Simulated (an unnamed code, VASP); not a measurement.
**ZrO: VASP beside the unnamed code**

The input INCAR:

```
SYSTEM = ZrO
PREC = Accurate
ENCUT = 520
EDIFF = 1E-7
ISMEAR = 0
SIGMA = 0.1
LREAL = .False.
LASPH = .True.
NELM = 150
ALGO = Normal
ISIF = 2
LWAVE = .False.
LCHARG = .False.
ISPIN = 2
MAGMOM = 1 1 1 1 1 1 0 0 0 0 0 0
LORBIT = 11
LMAXMIX = 4
GGA = PE
NBANDS = 70
```

Contents of KPOINTS:

```
Automatic mesh
0
Gamma
  6 6 1
  0 0 0
```

POSCAR

```
ZrO
1.0
    3.4967387160      0.0000000000      0.0000000000
   -1.7483693580      3.0282645585      0.0000000000
    0.0000000000      0.0000000000     17.6910657527
Zr O
6 6
Direct
    0.6666666667      0.3333333333      0.1366958461
    0.0000000000      0.0000000000      0.2814869584
    0.6666666667      0.3333333333      0.4563403394
    0.3333333333      0.6666666667      0.6366958461
    0.0000000000      0.0000000000      0.7814869584
    0.3333333333      0.6666666667      0.9563403394
    0.6666666667      0.3333333333      0.0088468447
    0.0000000000      0.0000000000      0.1449300840
    0.6666666667      0.3333333333      0.3448348574
    0.3333333333      0.6666666667      0.5088468447
    0.0000000000      0.0000000000      0.6449300840
    0.3333333333      0.6666666667      0.8448348574
```

Input for the unnamed code:

```yaml
crystal:
  lattice:
    - [3.496738716, 0.0, 0.0]
    - [-1.748369358, 3.0282645585, 0.0]
    - [0.0, 0.0, 17.6910657527]
  atoms:
    - { symbol: Zr, position: [0.6666666667, 0.3333333333, 0.1366958461], spin: 1.0 }
    - { symbol: Zr, position: [0.0, 0.0, 0.2814869584], spin: 1.0 }
    - { symbol: Zr, position: [0.6666666667, 0.3333333333, 0.4563403394], spin: 1.0 }
    - { symbol: Zr, position: [0.3333333333, 0.6666666667, 0.6366958461], spin: 1.0 }
    - { symbol: Zr, position: [0.0, 0.0, 0.7814869584], spin: 1.0 }
    - { symbol: Zr, position: [0.3333333333, 0.6666666667, 0.9563403394], spin: 1.0 }
    - { symbol: O, position: [0.6666666667, 0.3333333333, 0.0088468447] }
    - { symbol: O, position: [0.0, 0.0, 0.144930084] }
    - { symbol: O, position: [0.6666666667, 0.3333333333, 0.3448348574] }
    - { symbol: O, position: [0.3333333333, 0.6666666667, 0.5088468447] }
    - { symbol: O, position: [0.0, 0.0, 0.644930084] }
    - { symbol: O, position: [0.3333333333, 0.6666666667, 0.8448348574] }
basis:
  ecutwfc: 420
kpoints:
  mp_grid: { grid: [6, 6, 1] }
hamiltonian:
  xc: pbe
scf:
  occupations: { method: gaussian, width: 0.1 }
  lower_state_search: "off"
output:
  forces: true
  stress: true
  eigenvalues: true
  populations: true
magnetization:
  spin_polarized: true
```

Alike in both runs: task single point; functional PBE; k mesh 6 × 6 × 1; occupations gaussian, width 0.1 eV; collinear spin.

```csv
,VASP,unnamed code
version,VASP 6.6.1,unnamed code
potentials or method,"VASP PAW PBE potentials, release 64 (Zr_sv, O)","scalar-relativistic, plane waves, PAW"
plane-wave cutoff (eV),520,420
valence electrons in the cell,108,108
```

The unnamed code gave:

```
gap on the k mesh at the Fermi level (eV)                     : none
pressure (GPa)                                                : 0.0
traceless stress, the component that is largest in VASP (GPa) : 0.04
rms of the force components (eV/Å)                            : 0.010
net moment per atom (μB)                                      : 0.04
size of the moment on the site where the two differ most (μB) : 0.04
```

**Question.** Which values does VASP return?

**Answer.** gap on the k mesh at the Fermi level (eV): none; pressure (GPa): 0.3; traceless stress, the component that is largest in VASP (GPa): 0.05; rms of the force components (eV/Å): 0.015; net moment per atom (μB): 0.04; size of the moment on the site where the two differ most (μB): 0.08.

Site moments also hang on the region over which each program counts them. Atom by atom the forces differ by 0.014 eV/Å (rms over components). A gap of «none» marks a metal or a gap that the smearing closes. The unnamed code's warnings: seeded moment not kept.

Time and hardware:

|  | VASP | unnamed code |
| --- | --- | --- |
| wall time | not given | 65 s |
| run on | 1 core | 1 thread |
| processor | Intel Xeon Platinum 8175M (Skylake/Cascade Lake) | Intel Xeon at 2.5 GHz (Skylake/Cascade Lake) |
| launch command | `mpirun -np 1 vasp_std > vasp.out` | `dft run input.yaml --threads 1 --pin off --max-ram 2560MiB --backend cpu --events-out ev --progress --plain --runs-dir out` |

Each run was timed once on a host shared with other jobs, which can slow it. A run may also have computed things that aren't shown. The unnamed code was a development build. These times show the scale of the cost.
